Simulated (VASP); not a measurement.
Cd3SeS2:

```
Cd Se S
1.0
    -2.09500    2.09500    8.88500
     2.09500   -2.09500    8.88500
     2.09500    2.09500   -8.88500
Cd Se S
3 1 2
Direct
  0.75000 0.25000 0.50000
  0.08333 0.58333 0.50000
  0.41667 0.91667 0.50000
  0.00000 0.00000 0.00000
  0.33333 0.33333 0.00000
  0.66667 0.66667 0.00000
```

```yaml
Program: VASP 6.6.1
Task: relaxation of cell and atoms
Functional: PBE
Potentials_or_basis: VASP PAW PBE potentials, release 64 (Cd, Se, S)
Cutoff: 600 eV
k_mesh: 4 × 4 × 4
Occupations: gaussian, width 0.15 eV
Spin: no spin polarisation
```

At the start: pressure 3.1 GPa; volume 26.00 Å³/atom.

Q: Where does the relaxation end?

A: Over 7 steps the energy falls by 24.2 meV/atom and the volume is 27.44 Å³/atom (+5.6 %); space group I-4m2 (No. 119, to 0.1 Å) before and after.

Step by step:
```tsv
step	energy change (eV)	largest force (eV/Å)	pressure (GPa)	volume (Å³)
1	0.0000	0.7031	3.12	155.99
2	-0.1059	0.3283	-0.92	167.70
3	-0.1096	0.3812	-0.36	165.74
4	-0.1252	0.2487	-0.21	165.15
5	-0.1398	0.1977	0.13	163.80
6	-0.1442	0.0871	-0.03	164.32
7	-0.1450	0.0184	-0.13	164.65
```

Final structure:
```cif
data_structure
_symmetry_space_group_name_H-M 'P 1'
_symmetry_Int_Tables_number 1
_cell_length_a 9.5008
_cell_length_b 9.5008
_cell_length_c 9.5008
_cell_angle_alpha 153.993
_cell_angle_beta 153.993
_cell_angle_gamma 37.110
_cell_volume 164.65
loop_
_atom_site_label
_atom_site_type_symbol
_atom_site_fract_x
_atom_site_fract_y
_atom_site_fract_z
_atom_site_occupancy
Cd1 Cd 0.75000 0.25000 0.50000 1
Cd2 Cd 0.08895 0.58895 0.50000 1
Cd3 Cd 0.41105 0.91105 0.50000 1
Se1 Se 0.00000 0.00000 0.00000 1
S1 S 0.33054 0.33054 0.00000 1
S2 S 0.66946 0.66946 0.00000 1
```

The PBE cell relaxation behind this (6 atoms in its input) took 22 min (wall time) on one MPI rank of AMD EPYC 9R45 (Zen 5). Command: `mpirun -np 1 vasp_std > vasp.out`. The host was shared with other jobs.
